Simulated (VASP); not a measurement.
Wanted: the native input for a VASP 6.6.1 run.

| Property | Result |
| --- | --- |
| Task | single point |
| Functional | PBEsol |
| Potentials or basis | VASP PAW PBE potentials, release 64 (Mg, Se) |
| Cutoff | 600 eV |
| k mesh | 8 × 6 × 6 |
| Occupations | gaussian, width 0.02 eV |
| Spin | no spin polarisation |
| Dipole correction | no |
| Further INCAR settings | ALGO = Normal; EDIFF = 1e-06; NBANDS = 16 |

The structure of MgSe lies in POSCAR:

```
MgSe
1.0
    4.0133718485      0.0000000000      0.0000000000
    0.0000000000      5.6757649233      0.0000000000
    0.0000000000      0.0000000000      4.3987697935
Mg Se
2 2
Direct
    0.0000000000     -0.0105837882     -0.0000050500
    0.5000000000      0.4894162118      0.4999949500
    0.5000000000      0.2605837882     -0.0000050500
    0.0000000000      0.7605837882      0.4999949500
```

One way to write it, as run:

INCAR

```
SYSTEM = MgSe
  PREC = Accurate
  ENCUT = 600
  EDIFF = 1E-6
  ISMEAR = 0
  SIGMA = 0.02
  LREAL = .FALSE.
  LASPH = .TRUE.
  NELM = 120
  ALGO = Normal
  ISIF = 2
  LWAVE = .FALSE.
  LCHARG = .FALSE.
  GGA = PS
  NBANDS = 16
  GGA_COMPAT = .FALSE.
```

KPOINTS

```
regular mesh
0
G
  8 6 6
  0 0 0
```

Potentials or basis: VASP PAW PBE potentials, release 64 (Mg, Se).

The run is started by

```bash
$ cat potpaw_PBE.64/Mg/POTCAR potpaw_PBE.64/Se/POTCAR > POTCAR
$ mpirun -np 1 vasp_std > vasp.out
```

It gave:

```yaml
Pressure: 1.9 GPa
Band_gap_on_the_k_mesh: 2.33 eV
```

Caveat: the PAW data sets were made with another functional, which shifts forces and pressure a little.

Wall time 57 s on 1 thread of Intel(R) Xeon(R) 6975P-C (Granite Rapids), on a shared host, peak memory 0.32 GiB.
